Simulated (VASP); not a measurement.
Here is a VASP 6.6.1 calculation.

File INCAR:

```
ALGO     = Normal         # electronic algorithm
EDIFF    = 1E-6           # SCF threshold, eV
ENCUT    = 500            # plane-wave cutoff, eV
GGA      = PE             # functional
GGA_COMPAT= False        
ISIF     = 2              # what is computed and relaxed
ISMEAR   = 0              # smearing method
LASPH    = True           # aspherical terms in the spheres
LCHARG   = True           # write CHGCAR
LELF     = True           # ELF
LREAL    = False          # projectors in reciprocal space
LVHAR    = True         
LWAVE    = False          # write WAVECAR
NBANDS   = 16             # bands
NELM     = 120            # most SCF steps
PREC     = Accurate       # precision mode
SIGMA    = 0.01           # smearing width, eV
```

File KPOINTS:

```
k-points
0
Gamma
  8 8 8
```

File POSCAR:

```
B2SbP
1.0
    1.7568495253      1.0143175464      5.7649750629
   -1.7568495253      1.0143175464      5.7649750629
    0.0000000000     -2.0286350927      5.7649750629
P Sb B
1 1 2
Direct
    0.0021278298      0.0021278298      0.0021278298
    0.4992305513      0.4992305513      0.4992305513
    0.6333716259      0.6333716259      0.6333716259
    0.1152699930      0.1152699930      0.1152699930
```

Potentials or basis: VASP PAW PBE potentials, release 64 (P, Sb, B).

The run is started by

```sh
$ cat potpaw_PBE.64/P/POTCAR potpaw_PBE.64/Sb/POTCAR potpaw_PBE.64/B/POTCAR > POTCAR
$ mpirun -np 1 vasp_std > vasp.out
```

Problem. Estimate the pressure.

Solution. -3.1 GPa.

Problem. Predict the largest force.

Solution. 0.109 eV/Å.

Stress tensor (GPa, compression positive):
```
-3.02  0.00  0.00
 0.00 -3.02  0.00
 0.00  0.00 -3.31
```

Caveat: the cell stands under tension.

The PBE single point behind this (4 atoms in its input) needed 2.4 min (wall time) on one MPI rank of Intel Xeon 8481C. The host was shared, so the time is rough.
